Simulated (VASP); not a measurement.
Write the native input for VASP 6.6.1 that does the following.

```
Task                   : single point
Functional             : PBE
Potentials or basis    : VASP PAW PBE potentials, release 64 (Li_sv, H)
Cutoff                 : 750 eV
k mesh                 : 10 × 10 × 10
Occupations            : gaussian, width 0.02 eV
Spin                   : no spin polarisation
Dipole correction      : no
Further INCAR settings : ALGO = Normal; EDIFF = 1e-06; NBANDS = 9
```

The structure of LiH lies in POSCAR:

```
LiH
1.0
    2.5073220994      0.0000000000      0.0000000000
    0.0000000000      2.5073220994      0.0000000000
    0.0000000000      0.0000000000      2.5073220994
Li H
1 1
Direct
    0.0000000000      0.0000000000      0.0000000000
    0.5000000000      0.5000000000      0.5000000000
```

One way to write it, as run:

INCAR

```
ALGO     = Normal         # electronic algorithm
EDIFF    = 1E-6           # SCF threshold, eV
ENCUT    = 750            # plane-wave cutoff, eV
GGA      = PE             # functional
GGA_COMPAT= F            
ISIF     = 2              # what is computed and relaxed
ISMEAR   = 0              # smearing method
LASPH    = T              # aspherical terms in the spheres
LCHARG   = F              # write CHGCAR
LREAL    = F              # projectors in reciprocal space
LWAVE    = F              # write WAVECAR
NBANDS   = 9              # bands
NELM     = 120            # most SCF steps
PREC     = Accurate       # precision mode
SIGMA    = 0.02           # smearing width, eV
```

KPOINTS

```
k-points
0
Gamma
  10 10 10
```

Potentials or basis: VASP PAW PBE potentials, release 64 (Li_sv, H).

Command:

```sh
$ cat potpaw_PBE.64/Li_sv/POTCAR potpaw_PBE.64/H/POTCAR > POTCAR
$ mpirun -np 1 vasp_std > vasp.out
```

Results of the run:

- Pressure: -0.2 GPa
- Band gap on the k mesh: 0.72 eV, indirect (least direct gap 4.21 eV)

Run time: 6.3 s on 1 thread of Intel Xeon 8259CL, with other jobs on the host, peak memory 0.14 GiB.
